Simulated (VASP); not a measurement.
Ac2O: relaxation of shape and atoms at fixed volume with PBEsol

Crystal: Ac2O.

```
Ac O
1.0
     3.91151    0.00000    0.00000
    -1.95576    3.38747    0.00000
     0.00000    0.00000    6.41673
Ac O
2 1
Direct
  0.33333 0.66667 0.22445
  0.66667 0.33333 0.77555
  0.00000 0.00000 0.00000
```

```
Program                : VASP 6.6.1
Task                   : relaxation of shape and atoms at fixed volume
Functional             : PBEsol
Potentials or basis    : VASP PAW PBE potentials, release 64 (Ac, O)
Cutoff                 : 600 eV
k mesh                 : 10 × 10 × 6
Occupations            : gaussian, width 0.05 eV
Spin                   : no spin polarisation
Dipole correction      : no
Further INCAR settings : ALGO = Normal; EDIFF = 1e-07; IBRION = 2; EDIFFG = -0.01; NSW = 60; ISIF = 4
```

- Energy gained by relaxing: 0.2 meV/atom
- Ionic steps: 3
- Pressure after relaxing: -0.3 GPa
- Band gap on the k mesh: zero (bands 14 and 15 overlap by 0.88 eV)

The path:
| step | energy change (eV) | largest force (eV/Å) | pressure (GPa) | volume (Å³) |
| --- | --- | --- | --- | --- |
| 1 | 0.0000 | 0.0333 | -0.27 | 85.02 |
| 2 | -0.0004 | 0.0124 | -0.30 | 85.02 |
| 3 | -0.0005 | 0.0019 | -0.33 | 85.02 |

Final structure:
```
CELL_PARAMETERS angstrom
3.90370 0.00000 0.00000
-1.95185 3.38070 0.00000
0.00000 0.00000 6.44245
ATOMIC_POSITIONS crystal
Ac 0.33333 0.66667 0.22487
Ac 0.66667 0.33333 0.77513
O 0.00000 0.00000 0.00000
```

Levels at points of the mesh, in eV from the Fermi level:
| k point | band 10 | band 11 | band 12 | band 13 | band 14 | band 15 | band 16 | band 17 | band 18 |
| --- | --- | --- | --- | --- | --- | --- | --- | --- | --- |
| (0.00, 0.00, 0.00) | -5.41 | -4.91 | -4.91 | -2.97 | -0.36 | 1.44 | 1.78 | 1.78 | 2.73 |
| (0.50, 0.00, 0.00) | -5.03 | -4.56 | -4.11 | -1.40 | 0.08 | 0.09 | 2.02 | 2.46 | 2.74 |
| (0.00, 0.00, 0.50) | -5.51 | -4.93 | -4.93 | -1.26 | -1.08 | 0.55 | 1.42 | 1.42 | 2.16 |
| (0.50, 0.00, 0.50) | -4.94 | -4.50 | -4.34 | -0.81 | -0.37 | -0.36 | 0.84 | 3.15 | 3.16 |

Wall time 5.5 min on 1 thread of Intel(R) Xeon(R) 6975P-C (Granite Rapids), with other jobs on the host, peak memory 0.34 GiB.

Caveat: the PAW data sets were made with another functional, which shifts forces and pressure a little; spin-orbit coupling is left out, which moves the levels of the heavy elements.
